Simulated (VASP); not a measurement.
# GeSb4Se (F-43m) in VASP: further runs

Runs on GeSb4Se. Level: PBE. Tasks: relaxation of cell and atoms.

Program: VASP 6.6.1. These are calculated values, not measurements. Logs are shortened: lines on timing, memory, paths and dates and some standing lists are left out, and cuts for length are marked.

### 1 The cell of the first run

The structure is cubic, space group F-43m (No. 216). The conventional cell has a = 8.508 Å, b = 8.508 Å, c = 8.508 Å, α = 90.00°, β = 90.00°, γ = 90.00°. Ge (site symmetry -43m) has 12 Sb at 3.53 Å and 4 Se at 3.68 Å within 4.6 Å. Within 3.9 Å of Sb (site symmetry 3m) lie 6 Sb at 2.97 to 3.04 Å and 3 Se at 3.52 Å and 3 Ge at 3.53 Å. Se (site symmetry -43m) has 12 Sb at 3.52 Å and 4 Ge at 3.68 Å within 4.6 Å.

The cell was generated, and may not be a known phase.

### 2 Relaxation of cell and atoms, PBE

Contents of INCAR:

```
SYSTEM = GeSb4Se
PREC = Accurate
ENCUT = 600
EDIFF = 1E-6
ISMEAR = 0
SIGMA = 0.1
LREAL = .FALSE.
LASPH = .TRUE.
NELM = 80
ALGO = Normal
ISIF = 3
LWAVE = .FALSE.
LCHARG = .FALSE.
GGA = PE
IBRION = 2
NSW = 90
EDIFFG = -0.04
```

Contents of KPOINTS:

```
regular mesh
0
G
  4 4 4
  0 0 0
```

Contents of POSCAR:

```
GeSb4Se
1.0
    0.0000000000      4.2541856000      4.2541856000
    4.2541856000      0.0000000000      4.2541856000
    4.2541856000      4.2541856000      0.0000000000
Ge Sb Se
1 4 1
Direct
    0.0000000000      0.0000000000      0.0000000000
    0.8706408700      0.3764530400      0.3764530400
    0.3764530400      0.3764530400      0.3764530400
    0.3764530400      0.3764530400      0.8706408700
    0.3764530400      0.8706408700      0.3764530400
    0.7500000000      0.7500000000      0.7500000000
```

Potentials or basis: VASP PAW PBE potentials, release 64 (Ge_d, Sb, Se).

Launch:

```console
> cat potpaw_PBE.64/Ge_d/POTCAR potpaw_PBE.64/Sb/POTCAR potpaw_PBE.64/Se/POTCAR > POTCAR
> mpirun -np 1 vasp_std > vasp.out
```

OUTCAR:

```text
SYSTEM = GeSb4Se
   PREC = Accurate
   ENCUT = 600
   EDIFF = 1E-6
   ISMEAR = 0
   LREAL = .FALSE.
   LASPH = .TRUE.
   NELM = 80
   ISIF = 3
   GGA = PE
   IBRION = 2
   NSW = 90
   EDIFFG = -0.04

 ion  position               nearest neighbor table
   1  0.000  0.000  0.000-
   2  0.871  0.376  0.376-   3 2.97   4 2.97   5 2.97   3 3.04   4 3.04   5 3.04
   3  0.376  0.376  0.376-   2 2.97   4 2.97   5 2.97   4 3.04   5 3.04   2 3.04
   4  0.376  0.376  0.871-   2 2.97   3 2.97   5 2.97   3 3.04   5 3.04   2 3.04
   5  0.376  0.871  0.376-   2 2.97   3 2.97   4 2.97   4 3.04   3 3.04   2 3.04
   6  0.750  0.750  0.750-

  LATTYP: Found a face centered cubic cell.
 ALAT       =     8.5083712000

  Lattice vectors:

 A1 = (   0.0000000000,   4.2541856000,   4.2541856000)
 A2 = (   4.2541856000,   0.0000000000,   4.2541856000)
 A3 = (   4.2541856000,   4.2541856000,   0.0000000000)

Analysis of symmetry for initial positions (statically):
=====================================================================
 Subroutine PRICEL returns:
 Original cell was already a primitive cell.

 Routine SETGRP: Setting up the symmetry group for a
 face centered cubic supercell.

 Subroutine GETGRP returns: Found 24 space group operations
 (whereof 24 operations were pure point group operations)
 out of a pool of 48 trial point group operations.

The static configuration has the point symmetry T_d .

Analysis of symmetry for dynamics (positions and initial velocities):
=====================================================================
 Subroutine PRICEL returns:
 Original cell was already a primitive cell.

 Routine SETGRP: Setting up the symmetry group for a
 face centered cubic supercell.

 Subroutine GETGRP returns: Found 24 space group operations
 (whereof 24 operations were pure point group operations)
 out of a pool of 48 trial point group operations.

The dynamic configuration has the point symmetry T_d .

 Subroutine INISYM returns: Found 24 space group operations
 (whereof 24 operations are pure point group operations),
 and found     1 'primitive' translations

----------------------------------------------------------------------------------------

                                     Primitive cell

  volume of cell :     153.9853

  direct lattice vectors                    reciprocal lattice vectors
     0.000000000  4.254185600  4.254185600    -0.117531308  0.117531308  0.117531308
     4.254185600  0.000000000  4.254185600     0.117531308 -0.117531308  0.117531308
     4.254185600  4.254185600  0.000000000     0.117531308  0.117531308 -0.117531308

  length of vectors
     6.016326972  6.016326972  6.016326972     0.203570198  0.203570198  0.203570198

  position of ions in fractional coordinates (direct lattice)
     0.000000000  0.000000000  0.000000000
     0.870640870  0.376453040  0.376453040
     0.376453040  0.376453040  0.376453040
     0.376453040  0.376453040  0.870640870
     0.376453040  0.870640870  0.376453040
     0.750000000  0.750000000  0.750000000

  ion indices of the primitive-cell ions
   primitive index   ion index
                 1           1
                 2           2
                 3           3
                 4           4
                 5           5
                 6           6

----------------------------------------------------------------------------------------

 KPOINTS: regular mesh

Automatic generation of k-mesh.
 Grid dimensions read from file:
 generate k-points for:    4    4    4

 Generating k-lattice:

  Cartesian coordinates                     Fractional coordinates (reciprocal lattice)
    -0.029382827  0.029382827  0.029382827     0.250000000  0.000000000  0.000000000
     0.029382827 -0.029382827  0.029382827     0.000000000  0.250000000  0.000000000
     0.029382827  0.029382827 -0.029382827     0.000000000  0.000000000  0.250000000

  Length of vectors
     0.050892549  0.050892549  0.050892549

  Shift w.r.t. Gamma in fractional coordinates (k-lattice)
     0.000000000  0.000000000  0.000000000

 Subroutine IBZKPT returns following result:
 ===========================================

 Found      8 irreducible k-points:

 Following reciprocal coordinates:
            Coordinates               Weight
  0.000000  0.000000  0.000000      1.000000
  0.250000  0.000000  0.000000      8.000000
  0.500000  0.000000  0.000000      4.000000
  0.250000  0.250000  0.000000      6.000000
  0.500000  0.250000  0.000000     24.000000
 -0.250000  0.250000  0.000000     12.000000
  0.500000  0.500000  0.000000      3.000000
 -0.250000  0.500000  0.250000      6.000000
   k-points           NKPTS =      8   k-points in BZ     NKDIM =      8   number of bands    NBANDS=     24
   number of dos      NEDOS =    301   number of ions     NIONS =      6
   total plane-waves  NPLWV = 110592
   dimension x,y,z NGX =    48 NGY =   48 NGZ =   48
   dimension x,y,z NGXF=    96 NGYF=   96 NGZF=   96
   ions per type =               1   4   1
   NGX,Y,Z   is equivalent  to a cutoff of  13.26, 13.26, 13.26 a.u.
   NGXF,Y,Z  is equivalent  to a cutoff of  26.53, 26.53, 26.53 a.u.
 SYSTEM =  GeSb4Se
   PREC   = accura    normal or accurate (medium, high low for compatibility)
   ISTART =      0    job   : 0-new  1-cont  2-samecut
   ICHARG =      2    charge: 1-file 2-atom 10-const
   ISPIN  =      1    spin polarized calculation?
   LNONCOLLINEAR =      F non collinear calculations
   LSORBIT =      F    spin-orbit coupling
   LASPH  =      T    aspherical Exc in radial PAW
   ENCUT  =  600.0 eV  44.10 Ry    6.64 a.u.  12.02 12.02 12.02*2*pi/ulx,y,z
   NELM   =     80;   NELMIN=  2; NELMDL= -5     # of ELM steps
   EDIFF  = 0.1E-05   stopping-criterion for ELM
   LREAL  =      F    real-space projection
   EDIFFG = -.4E-01   stopping-criterion for IOM
   NSW    =     90    number of steps for IOM
   IBRION =      2    ionic relax: 0-MD 1-quasi-New 2-CG
   NFREE  =      1    steps in history (QN), initial steepest desc. (CG)
   ISIF   =      3    stress and relaxation
   ISYM   =      2    0-nonsym 1-usesym 2-fastsym
   POTIM  = 0.5000    time-step for ionic-motion
   TEBEG  =    0.0;   TEEND  =   0.0 temperature during run
   PSTRESS=    0.0 pullay stress
   NELECT =      40.0000    total number of electrons
   NUPDOWN=      -1.0000    fix difference up-down
   EMIN   =  10.00;   EMAX   =-10.00  energy-range for DOS
   EFERMI =   0.00;   METHOD = LEGACY
   ISMEAR =     0;   SIGMA  =   0.10  broadening in eV -4-tet -1-fermi 0-gaus
   EFERMI_NEDOS =   21; number of points for ismear=-14 and -15
   IALGO  =     38    algorithm
   IMIX   =      4    mixing-type and parameters
     AMIX     =   0.40;   BMIX     =  1.00
     AMIX_MAG =   1.60;   BMIX_MAG =  1.00
  volume/ion in A,a.u.               =      25.66       173.19
  Fermi-wavevector in a.u.,A,eV,Ry     =   1.044564  1.973940 14.845507  1.091114
  Thomas-Fermi vector in A             =   2.179322
   LORBIT       =      0    0 simple, 1 ext, 2 COOP (PROOUT), +10 PAW based schemes
   GGA     = PE    functional components
   LHFCALC =     F    Hartree Fock is set to
   AEXX    =    0.0000 exact exchange contribution
   IVDW    =     0    specifies the selected vdW correction
   LEPSILON=     F    determine dielectric tensor
   LRPA    =     F    only Hartree local field effects (RPA)
 conjugate gradient relaxation of ions
 non-spin polarized calculation
 Gauss-broadening in eV      SIGMA  =   0.10
  energy-cutoff  :      600.00
  volume of cell :      153.99
 maximum number of plane-waves:      5168
   NGX = 25   NGY = 25   NGZ = 25

--------------------------------------- Ionic step        1  -------------------------------------------

 number of electron      40.0000008 magnetization

 Free energy of the ion-electron system (eV)
  ---------------------------------------------------
  ext. energy  EPLUGINS =         0.00000000
  ---------------------------------------------------
  free energy    TOTEN  =       -21.44414370 eV

  energy without entropy =      -21.42585882  energy(sigma->0) =      -21.43500126

 E-fermi :   7.3577     XC(G=0): -10.1367

 val. band max:        7.3382753823   @ k =   0.2500   0.0000   0.0000
 cond. band min:       7.4073603691   @ k =   0.5000   0.0000   0.0000
 fundamental gap:      0.0690849868
 Fermi energy:         7.3577490097

 k-point     1 :       0.0000    0.0000    0.0000
  band No.  band energies     occupation
      1     -18.1744      2.00000
      2     -18.1744      2.00000
      3     -18.1740      2.00000
      4     -18.1740      2.00000
      5     -18.1740      2.00000
      6      -6.3408      2.00000
[... 16 lines left out ...]
     23       8.7293      0.00000
     24      11.4329      0.00000
[... 329 lines left out ...]
 POSITION                                       TOTAL-FORCE (eV/Angst)
 -----------------------------------------------------------------------------------
      0.00000      0.00000      0.00000        -0.000000     -0.000000     -0.000000
      3.28058      5.44304      5.44304         0.028523     -0.028523     -0.028523
      3.28058      3.28058      3.28058         0.028523      0.028523      0.028523
      5.44304      5.44304      3.28058        -0.028523     -0.028523      0.028523
      5.44304      3.28058      5.44304        -0.028523      0.028523     -0.028523
      6.54272      6.54272      6.54272        -0.000000     -0.000000     -0.000000
 -----------------------------------------------------------------------------------
    total drift:                                0.000013      0.000013      0.000013

  FREE ENERGIE OF THE ION-ELECTRON SYSTEM (eV)
  ---------------------------------------------------
  free  energy   TOTEN  =       -21.5998785132 eV

  energy  without entropy=      -21.5798296928  energy(sigma->0) =      -21.58985410

--------------------------------------- Ionic step        5  -------------------------------------------

 number of electron      39.9999988 magnetization

 Free energy of the ion-electron system (eV)
  ---------------------------------------------------
  ext. energy  EPLUGINS =         0.00000000
  ---------------------------------------------------
  free energy    TOTEN  =       -21.60023967 eV

  energy without entropy =      -21.58108751  energy(sigma->0) =      -21.59066359

 E-fermi :   6.4463     XC(G=0):  -9.8049

 val. band max:        6.4405970163   @ k =   0.5000   0.5000   0.0000
 cond. band min:       6.4830443715   @ k =   0.2500   0.0000   0.0000
 fundamental gap:      0.0424473551
 Fermi energy:         6.4462828813

 k-point     1 :       0.0000    0.0000    0.0000
  band No.  band energies     occupation
      1     -19.1824      2.00000
      2     -19.1824      2.00000
      3     -19.1821      2.00000
      4     -19.1821      2.00000
      5     -19.1821      2.00000
      6      -6.6859      2.00000
[... 16 lines left out ...]
     23       7.7153      0.00000
     24      10.2212      0.00000
[... 209 lines left out ...]
 POSITION                                       TOTAL-FORCE (eV/Angst)
 -----------------------------------------------------------------------------------
      4.36245      4.36245      8.72490        -0.000000     -0.000000     -0.000000
      3.28230      5.44260      5.44260         0.022882     -0.022882     -0.022882
      3.28230      3.28230      3.28230         0.022882      0.022882      0.022882
      5.44260      5.44260      3.28230        -0.022882     -0.022882      0.022882
      5.44260      3.28230      5.44260        -0.022882      0.022882     -0.022882
      6.54368      6.54368      6.54368        -0.000000     -0.000000     -0.000000
 -----------------------------------------------------------------------------------
    total drift:                                0.000013      0.000013      0.000013

  FREE ENERGIE OF THE ION-ELECTRON SYSTEM (eV)
  ---------------------------------------------------
  free  energy   TOTEN  =       -21.6002396696 eV

  energy  without entropy=      -21.5810875055  energy(sigma->0) =      -21.59066359

 reached required accuracy - stopping structural energy minimisation
```

Wall time 95 s (1 thread of Intel Xeon 6975P-C (Granite Rapids), shared host); peak memory 0.36 GiB.

What came out:

```
Free energy                           : -21.6002 eV
Relaxed volume                        : 27.67 Å³/atom
Relaxed cell                          : a = 6.169 Å, b = 6.169 Å, c = 6.169 Å, α = 60.00°, β = 60.00°, γ = 60.00°
Space group after relaxing (to 0.1 Å) : F-43m (No. 216)
Energy gained by relaxing             : 26.0 meV/atom
Ionic steps                           : 5
Pressure after relaxing               : -0.1 GPa
Largest force after relaxing          : 0.040 eV/Å
Band gap on the k mesh                : zero (bands 20 and 21 overlap by 0.48 eV)
```

Forces on the atoms (eV/Å):
```
Ge   0.000  0.000  0.000
Sb   0.023 -0.023 -0.023
Sb   0.023  0.023  0.023
Sb  -0.023 -0.023  0.023
Sb  -0.023  0.023 -0.023
Se   0.000  0.000  0.000
```

The path:
| step | energy change (eV) | largest force (eV/Å) | pressure (GPa) | volume (Å³) |
| --- | --- | --- | --- | --- |
| 1 | 0.0000 | 0.1630 | 4.47 | 153.99 |
| 2 | -0.1348 | 0.0999 | -1.38 | 170.50 |
| 3 | -0.1558 | 0.0462 | 0.03 | 165.73 |
| 4 | -0.1557 | 0.0494 | -0.04 | 165.97 |
| 5 | -0.1561 | 0.0396 | -0.07 | 166.04 |

Final structure:
```xyz
6
Lattice="0.0000 4.3625 4.3625 4.3625 0.0000 4.3625 4.3625 4.3625 0.0000" Properties=species:S:1:pos:R:3 pbc="T T T"
Ge    4.3625    4.3625    8.7249
Sb    3.2823    5.4426    5.4426
Sb    3.2823    3.2823    3.2823
Sb    5.4426    5.4426    3.2823
Sb    5.4426    3.2823    5.4426
Se    6.5437    6.5437    6.5437
```

Caveat: the highest band is partly filled, so the run has too few bands; spin-orbit coupling is left out, which moves the levels of the heavy elements.

### 3 Relaxation of cell and atoms, PBE

This run uses another cell than the first one, of 27.76 Å³/atom.

INCAR, as its differences from that of step 2:

```diff
@@ -8,3 +8,3 @@
 LASPH = .TRUE.
-NELM = 80
+NELM = 100
 ALGO = Normal
@@ -15,3 +15,3 @@
 IBRION = 2
-NSW = 90
-EDIFFG = -0.04
+NSW = 100
+EDIFFG = -0.01
```

Contents of KPOINTS:

```
regular mesh
0
G
  8 8 8
  0 0 0
```

Contents of POSCAR:

```
GeSb4Se
1.0
    0.0000000000      4.3670283782      4.3670283782
    4.3670283782      0.0000000000      4.3670283782
    4.3670283782      4.3670283782      0.0000000000
Ge Sb Se
1 4 1
Direct
    0.0000000000      0.0000000000      0.0000000000
    0.6239525568      0.6239525568      0.1281423297
    0.6239525568      0.1281423297      0.6239525568
    0.6239525568      0.6239525568      0.6239525568
    0.1281423297      0.6239525568      0.6239525568
    0.2500000000      0.2500000000      0.2500000000
```

Potentials or basis: VASP PAW PBE potentials, release 64 (Ge_d, Sb, Se).

Launch:

```console
> cat potpaw_PBE.64/Ge_d/POTCAR potpaw_PBE.64/Sb/POTCAR potpaw_PBE.64/Se/POTCAR > POTCAR
> mpirun -np 1 vasp_std > vasp.out
```

It took 6.4 min on 1 thread of Intel Xeon 6975P-C (Granite Rapids), shared host; peak memory 0.46 GiB.

It converged, with:

* Free energy: -21.5724 eV
* Relaxed volume: 27.64 Å³/atom
* Relaxed cell: a = 6.167 Å, b = 6.167 Å, c = 6.167 Å, α = 60.00°, β = 60.00°, γ = 60.00°
* Space group after relaxing (to 0.1 Å): F-43m (No. 216)
* Energy gained by relaxing: 0.7 meV/atom
* Ionic steps: 6
* Pressure after relaxing: 0.0 GPa
* Band gap on the k mesh: zero (bands 20 and 21 overlap by 0.49 eV)

Step by step:
```
step  energy change (eV)  largest force (eV/Å)  pressure (GPa)  volume (Å³)
   1              0.0000                0.1277           -0.29       166.57
   2             -0.0030                0.0668            0.09       165.37
   3             -0.0031                0.0490            0.24       165.05
   4             -0.0031                0.0556            0.17       165.17
   5             -0.0041                0.0209            0.09       165.60
   6             -0.0043                0.0009            0.01       165.86
```

Final structure:
```
Ge Sb Se
1.0
     0.00000    4.36085    4.36085
     4.36085    0.00000    4.36085
     4.36085    4.36085    0.00000
Ge Sb Se
1 4 1
Direct
  0.00000 0.00000 0.00000
  0.62303 0.62303 0.13091
  0.62303 0.13091 0.62303
  0.62303 0.62303 0.62303
  0.13091 0.62303 0.62303
  0.25000 0.25000 0.25000
```

Levels at points of the mesh, in eV from the Fermi level:
| k point | band 17 | band 18 | band 19 | band 20 | band 21 | band 22 | band 23 | band 24 |
| --- | --- | --- | --- | --- | --- | --- | --- | --- |
| (0.00, 0.00, 0.00) | -2.44 | -2.03 | -2.03 | -2.03 | 1.31 | 1.31 | 1.31 | 3.76 |
| (0.50, 0.00, 0.00) | -1.80 | -1.15 | -1.15 | -0.24 | -0.12 | 0.85 | 0.85 | 1.08 |
| (0.50, 0.50, 0.00) | -0.93 | -0.93 | -0.55 | -0.50 | -0.27 | -0.07 | 0.13 | 0.13 |

Caveat: the highest band is partly filled, so the run has too few bands; spin-orbit coupling is left out, which moves the levels of the heavy elements.

The gap in the log of VASP goes by the Fermi energy; the results here count the filled bands.